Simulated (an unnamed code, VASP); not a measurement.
## MoS in VASP and in the unnamed code

File INCAR:

```
SYSTEM = MoS
ALGO = Normal ; EDIFF = 1E-6
ENCUT = 500 ; GGA = PE
GGA_COMPAT = .FALSE. ; ISIF = 2
ISMEAR = 0 ; ISPIN = 2
LASPH = .TRUE. ; LCHARG = .TRUE.
LELF = .TRUE. ; LMAXMIX = 4
LORBIT = 11 ; LREAL = .FALSE.
LVHAR = .TRUE. ; LWAVE = .FALSE.
MAGMOM = 2 0 ; NBANDS = 21
NELM = 200 ; PREC = Accurate
SIGMA = 0.1
```

Contents of KPOINTS:

```
k-points
0
G
  6 6 6
  0 0 0
```

Contents of POSCAR:

```
MoS
1.0
    2.9698356273      0.0000000000      0.0000000000
    0.0000000000      2.9698356273      0.0000000000
    0.0000000000      0.0000000000      2.9698356273
Mo S
1 1
Direct
    0.0000000000      0.0000000000      0.0000000000
    0.5000000000      0.5000000000      0.5000000000
```

Input for the unnamed code:

```yaml
crystal:
  lattice:
    - [2.9698356273, 0.0, 0.0]
    - [0.0, 2.9698356273, 0.0]
    - [0.0, 0.0, 2.9698356273]
  atoms:
    - { symbol: Mo, position: [0.0, 0.0, 0.0], spin: 2.0 }
    - { symbol: S, position: [0.5, 0.5, 0.5] }
basis:
  ecutwfc: 420
kpoints:
  mp_grid: { grid: [6, 6, 6] }
hamiltonian:
  xc: pbe
scf:
  occupations: { method: gaussian, width: 0.1 }
  lower_state_search: "off"
output:
  forces: true
  stress: true
  eigenvalues: true
  populations: true
magnetization:
  spin_polarized: true
```

Alike in both runs: task single point; functional PBE; k mesh 6 × 6 × 6; occupations gaussian, width 0.1 eV; collinear spin.

|  | VASP | unnamed code |
| --- | --- | --- |
| version | VASP 6.6.1 | unnamed code |
| potentials or method | VASP PAW PBE potentials, release 64 (Mo_sv, S) | scalar-relativistic, plane waves, PAW |
| plane-wave cutoff (eV) | 500 | 420 |
| valence electrons in the cell | 20 | 20 |

The unnamed code gave:

* gap on the k mesh at the Fermi level (eV): none
* pressure (GPa): 8.4
* net moment per atom (μB): 0.00

Estimate VASP's values.

gap on the k mesh at the Fermi level (eV): none; pressure (GPa): 8.6; net moment per atom (μB): 0.00.

A gap of «none» marks a metal or a gap that the smearing closes. The functional is the same, so the differences come from potentials, cutoffs and numerics. The unnamed code's warnings: seeded moment not kept.

Run times:

|  | VASP | unnamed code |
| --- | --- | --- |
| wall time | not given | 1.8 s |
| run on | 1 core | 1 thread |
| processor | Intel Xeon 8259CL | Intel Xeon at 2.7 GHz |
| launch command | `mpirun -np 1 vasp_std > vasp.out` | `dft run input.yaml --threads 1 --pin off --max-ram 2560MiB --backend cpu --events-out ev --progress --plain --runs-dir out` |

Each run was timed once on a host shared with other jobs, which can slow it. A time includes anything else that the run computed. The unnamed code was a development build. These times show the scale of the cost.
